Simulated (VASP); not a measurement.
Input of a VASP 6.6.1 run:

Contents of INCAR:

```
SYSTEM = SnTe
PREC = Accurate
ENCUT = 500
EDIFF = 1E-6
ISMEAR = 0
SIGMA = 0.01
LREAL = .False.
LASPH = .True.
NELM = 120
ALGO = Normal
ISIF = 2
LWAVE = .False.
LCHARG = .True.
GGA = PS
LELF = .True.
LVHAR = .True.
NBANDS = 17
GGA_COMPAT = .False.
```

KPOINTS

```
Automatic mesh
0
Gamma
  4 4 4
  0 0 0
```

File POSCAR:

```
SnTe
1.0
    0.0000000000      3.6111460000      3.6111460000
    3.6111460000      0.0000000000      3.6111460000
    3.6111460000      3.6111460000      0.0000000000
Sn Te
1 1
Direct
    0.0000000000      0.0000000000      0.0000000000
    0.2500000000      0.2500000000      0.2500000000
```

Potentials or basis: VASP PAW PBE potentials, release 64 (Sn_d, Te).

Launch:

```sh
$ cat potpaw_PBE.64/Sn_d/POTCAR potpaw_PBE.64/Te/POTCAR > POTCAR
$ mpirun -np 1 vasp_std > vasp.out
```

Q: What does it give for the pressure?

A: -1.5 GPa.

Q: Estimate the band gap on the k mesh.

A: 0.03 eV (least direct gap 0.76 eV).

Caveat: semilocal functionals underestimate gaps, and a narrow one can read as zero; the PAW data sets were made with another functional, which shifts forces and pressure a little; spin-orbit coupling is left out, which moves the levels of the heavy elements. A k mesh can miss the band edges.

Time and hardware: the PBEsol single point behind this (2 atoms in its input) needed 23 s of wall time on one MPI rank of Intel Xeon 8259CL. The host was shared with other jobs.
